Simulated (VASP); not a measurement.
# B2P5 in VASP: a series of runs

The runs below take B2P5 through single point, with PBE.

Everything below comes from runs of VASP 6.6.1. Logs are shortened: lines on timing, memory, paths and dates and some standing lists are left out, and cuts for length are marked.

### Step 1. The cell of the first run

The typed cell holds 7 atoms: a = 6.210 Å, b = 6.210 Å, c = 3.165 Å, α = 90.00°, β = 90.00°, γ = 120.00°.

The cell was generated, and may not be a known phase.

### Step 2. Single point, PBE

File INCAR:

```
SYSTEM = B2P5
PREC     = Accurate       ! precision mode
ENCUT    = 500            ! plane-wave cutoff, eV
EDIFF    = 1E-6           ! SCF threshold, eV
ISMEAR   = 0              ! smearing method
SIGMA    = 0.2            ! smearing width, eV
LREAL    = .False.        ! projectors in reciprocal space
LASPH    = .True.         ! aspherical terms in the spheres
NELM     = 120            ! most SCF steps
ALGO     = Normal         ! electronic algorithm
ISIF     = 2              ! what is computed and relaxed
LWAVE    = .False.        ! write WAVECAR
LCHARG   = .False.        ! write CHGCAR
GGA      = PE             ! functional
NBANDS   = 24             ! bands
GGA_COMPAT= .False.
```

File KPOINTS:

```
regular mesh
0
Gamma
  3 3 4
  0 0 0
```

File POSCAR:

```
B2P5
1.0
    6.2095954450      0.0000000000      0.0000000000
   -3.1047977225      5.3776674026      0.0000000000
    0.0000000000      0.0000000000      3.1654841784
B P
2 5
Direct
    0.0000000000      0.0000000000      0.5000000000
    0.0000000000      0.0000000000      0.0000000000
    0.3333333333      0.6666666667      0.9984861284
    0.6666666667      0.3333333333      0.0015138716
    0.5000000000      0.0000000000      0.5000000000
    0.0000000000      0.5000000000      0.5000000000
    0.5000000000      0.5000000000      0.5000000000
```

Potentials or basis: VASP PAW PBE potentials, release 64 (B, P).

Command:

```console
> cat potpaw_PBE.64/B/POTCAR potpaw_PBE.64/P/POTCAR > POTCAR
> mpirun -np 1 vasp_std > vasp.out
```

OUTCAR:

```text
SYSTEM = B2P5
   PREC = Accurate
   ENCUT = 500
   EDIFF = 1E-6
   ISMEAR = 0
   LREAL = .False.
   LASPH = .True.
   NELM = 120
   ISIF = 2
   GGA = PE

 ion  position               nearest neighbor table
   1  0.000  0.000  0.500-   2 1.58   2 1.58
   2  0.000  0.000  0.000-   1 1.58   1 1.58
   3  0.333  0.667  0.998-   6 2.39   5 2.39   7 2.39   6 2.39   5 2.39   7 2.39
   4  0.667  0.333  0.002-   6 2.39   5 2.39   7 2.39   6 2.39   5 2.39   7 2.39
   5  0.500  0.000  0.500-   3 2.39   4 2.39   4 2.39   3 2.39
   6  0.000  0.500  0.500-   3 2.39   4 2.39   4 2.39   3 2.39
   7  0.500  0.500  0.500-   3 2.39   4 2.39   4 2.39   3 2.39

  LATTYP: Found a hexagonal cell.
 ALAT       =     6.2095954450
 C/A-ratio  =     0.5097730128

  Lattice vectors:

 A1 = (   6.2095954450,   0.0000000000,   0.0000000000)
 A2 = (  -3.1047977225,   5.3776674026,   0.0000000000)
 A3 = (   0.0000000000,   0.0000000000,   3.1654841784)

Analysis of symmetry for initial positions (statically):
=====================================================================
 Subroutine PRICEL returns:
 Original cell was already a primitive cell.

 Routine SETGRP: Setting up the symmetry group for a
 hexagonal supercell.

 Subroutine GETGRP returns: Found 12 space group operations
 (whereof 12 operations were pure point group operations)
 out of a pool of 24 trial point group operations.

The static configuration has the point symmetry D_3d.

Analysis of symmetry for dynamics (positions and initial velocities):
=====================================================================
 Subroutine PRICEL returns:
 Original cell was already a primitive cell.

 Routine SETGRP: Setting up the symmetry group for a
 hexagonal supercell.

 Subroutine GETGRP returns: Found 12 space group operations
 (whereof 12 operations were pure point group operations)
 out of a pool of 24 trial point group operations.

The dynamic configuration has the point symmetry D_3d.

 Subroutine INISYM returns: Found 12 space group operations
 (whereof 12 operations are pure point group operations),
 and found     1 'primitive' translations
[... 86 lines left out ...]
   LSORBIT =      F    spin-orbit coupling
   LASPH  =      T    aspherical Exc in radial PAW
   ENCUT  =  500.0 eV  36.75 Ry    6.06 a.u.  11.32 11.32  5.77*2*pi/ulx,y,z
   NELM   =    120;   NELMIN=  2; NELMDL= -5     # of ELM steps
   EDIFF  = 0.1E-05   stopping-criterion for ELM
   LREAL  =      F    real-space projection
   EDIFFG = 0.1E-04   stopping-criterion for IOM
   NSW    =      0    number of steps for IOM
   IBRION =     -1    ionic relax: 0-MD 1-quasi-New 2-CG
   NFREE  =      0    steps in history (QN), initial steepest desc. (CG)
   ISIF   =      2    stress and relaxation
   ISYM   =      2    0-nonsym 1-usesym 2-fastsym
   POTIM  = 0.5000    time-step for ionic-motion
   TEBEG  =    0.0;   TEEND  =   0.0 temperature during run
   PSTRESS=    0.0 pullay stress
   NELECT =      31.0000    total number of electrons
   NUPDOWN=      -1.0000    fix difference up-down
   EMIN   =  10.00;   EMAX   =-10.00  energy-range for DOS
   EFERMI =   0.00;   METHOD = LEGACY
   ISMEAR =     0;   SIGMA  =   0.20  broadening in eV -4-tet -1-fermi 0-gaus
   EFERMI_NEDOS =   21; number of points for ismear=-14 and -15
   IALGO  =     38    algorithm
   IMIX   =      4    mixing-type and parameters
     AMIX     =   0.40;   BMIX     =  1.00
     AMIX_MAG =   1.60;   BMIX_MAG =  1.00
  volume/ion in A,a.u.               =      15.10       101.91
  Fermi-wavevector in a.u.,A,eV,Ry     =   1.087668  2.055394 16.095981  1.183021
  Thomas-Fermi vector in A             =   2.223832
   LORBIT       =      0    0 simple, 1 ext, 2 COOP (PROOUT), +10 PAW based schemes
   GGA     = PE    functional components
   LHFCALC =     F    Hartree Fock is set to
   AEXX    =    0.0000 exact exchange contribution
   IVDW    =     0    specifies the selected vdW correction
   LEPSILON=     F    determine dielectric tensor
   LRPA    =     F    only Hartree local field effects (RPA)
 non-spin polarized calculation
 Gauss-broadening in eV      SIGMA  =   0.20
  energy-cutoff  :      500.00
  volume of cell :      105.71
 maximum number of plane-waves:      2723
 NGX is ok and might be reduce to    48

 number of electron      30.9999998 magnetization

 Free energy of the ion-electron system (eV)
  ---------------------------------------------------
  ext. energy  EPLUGINS =         0.00000000
  ---------------------------------------------------
  free energy    TOTEN  =       -35.11626137 eV

  energy without entropy =      -35.07950070  energy(sigma->0) =      -35.09788103

 E-fermi :   6.7451     XC(G=0): -10.4341

 val. band max:        6.5893922736   @ k =   0.3333   0.0000   0.2500
 cond. band min:       6.9648934966   @ k =   0.0000   0.3333   0.2500
 fundamental gap:      0.3755012230
 Fermi energy:         6.7451153393

 k-point     1 :       0.0000    0.0000    0.0000
  band No.  band energies     occupation
      1      -9.3093      2.00000
      2      -6.3365      2.00000
      3      -4.9312      2.00000
      4      -4.9312      2.00000
      5      -2.2594      2.00000
      6       0.2386      2.00000
[... 259 lines left out ...]
     23      10.0652      0.00000
     24      10.0652      0.00000

------------------------ aborting loop because EDIFF is reached ----------------------------------------

  FORCE on cell =-STRESS in cart. coord.  units (eV):
  Direction    XX          YY          ZZ          XY          YZ          ZX
  --------------------------------------------------------------------------------------
  -------------------------------------------------------------------------------------
  Total        0.1259266      0.1259266     -0.5095748     -0.0000000      0.0000000      0.0000000
  in kB        1.9086688      1.9086688     -7.7236235     -0.0000000      0.0000000      0.0000000
  external PRESSURE =      -1.3020953 kB  Pullay stress =       0.0000000 kB

 VOLUME and BASIS-vectors are now :
 -----------------------------------------------------------------------------
  energy-cutoff  :      500.00
  volume of cell :      105.71
      direct lattice vectors                 reciprocal lattice vectors
     6.209595445  0.000000000  0.000000000     0.161041087  0.092977115  0.000000000
    -3.104797722  5.377667403  0.000000000     0.000000000  0.185954230  0.000000000
     0.000000000  0.000000000  3.165484178     0.000000000  0.000000000  0.315907439

 POSITION                                       TOTAL-FORCE (eV/Angst)
 -----------------------------------------------------------------------------------
      0.00000      0.00000      1.58274        -0.000000      0.000000      0.000000
      0.00000      0.00000      0.00000        -0.000000      0.000000      0.000000
     -0.00000      3.58511      3.16069         0.000000     -0.000000      0.041272
      3.10480      1.79256      0.00479        -0.000000      0.000000     -0.041272
      3.10480      0.00000      1.58274         0.000000      0.000000      0.000000
     -1.55240      2.68883      1.58274         0.000000      0.000000      0.000000
      1.55240      2.68883      1.58274        -0.000000      0.000000      0.000000
 -----------------------------------------------------------------------------------
    total drift:                               -0.000000      0.000000     -0.000000

  FREE ENERGIE OF THE ION-ELECTRON SYSTEM (eV)
  ---------------------------------------------------
  free  energy   TOTEN  =       -35.1162613673 eV

  energy  without entropy=      -35.0795006968  energy(sigma->0) =      -35.09788103
```

It took 33 s on 1 thread of Intel Xeon 8481C, shared host; peak memory 0.22 GiB.

Results:

* Free energy: -35.1163 eV
* Pressure: -0.1 GPa
* Largest force: 0.041 eV/Å
* Band gap on the k mesh: zero (an odd number of electrons rules out a gap without spin polarisation)

Forces on the atoms (eV/Å):
```
B    0.000  0.000  0.000
B    0.000  0.000  0.000
P    0.000  0.000  0.041
P    0.000  0.000 -0.041
P    0.000  0.000  0.000
P    0.000  0.000  0.000
P    0.000  0.000  0.000
```

Levels at points of the mesh, in eV from the Fermi level:
```tsv
k point	band 12	band 13	band 14	band 15	band 16	band 17	band 18	band 19
(0.00, 0.00, 0.00)	-2.43	-0.93	0.37	0.37	0.67	1.31	1.31	1.67
(0.00, 0.00, 0.50)	-3.68	-2.58	-2.58	0.46	0.46	1.09	1.52	1.52
```

Caveat: the k points lie up to 0.50 Å⁻¹ apart, too coarse for converged energies and pressures of a metal; an odd number of electrons without spin polarisation forces a metal; a magnetic or distorted state may lie lower.

[end of part 1 of 3]

The gap in the log of VASP goes by the Fermi energy; the results here count the filled bands.